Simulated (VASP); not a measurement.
A run of VASP 6.6.1:

File INCAR:

```
  ALGO = Normal
  DIPOL = 0.5 0.5 0.424
  EDIFF = 1E-6
  ENCUT = 400
  GGA = PS
  GGA_COMPAT = F
  IDIPOL = 3
  ISIF = 2
  ISMEAR = 0
  IVDW = 13
  LASPH = T
  LCHARG = F
  LDIPOL = T
  LREAL = F
  LWAVE = F
  NBANDS = 20
  NELM = 120
  NELMDL = -8
  PREC = Accurate
  SIGMA = 0.04
```

File KPOINTS:

```
k-points
0
Gamma
  12 12 1
```

Contents of POSCAR:

```
Te2W
1.0
    3.4109883559      0.0000000000      0.0000000000
   -1.7054941779      2.9540025682      0.0000000000
    0.0000000000      0.0000000000     21.8400000000
Te W
2 1
Direct
    0.6666666667      0.3333333333      0.3392401154
    0.6666666667      0.3333333333      0.5079619696
    0.3333333333      0.6666666667      0.4235623570
```

Potentials or basis: VASP PAW PBE potentials, release 64 (Te, W_sv).

Launch:

```sh
$ cat potpaw_PBE.64/Te/POTCAR potpaw_PBE.64/W_sv/POTCAR > POTCAR
$ mpirun -np 1 vasp_std > vasp.out
```

Hardware: 1 thread of AMD EPYC 7R43 64-Core Processor (Zen 3), with other jobs on the host.

How long does it take, and how much memory?

It took 2.5 min on 1 thread of AMD EPYC 7R43 64-Core Processor (Zen 3), with other jobs on the host, peak memory 0.24 GiB. Counts: scf iterations 24, k points 19.
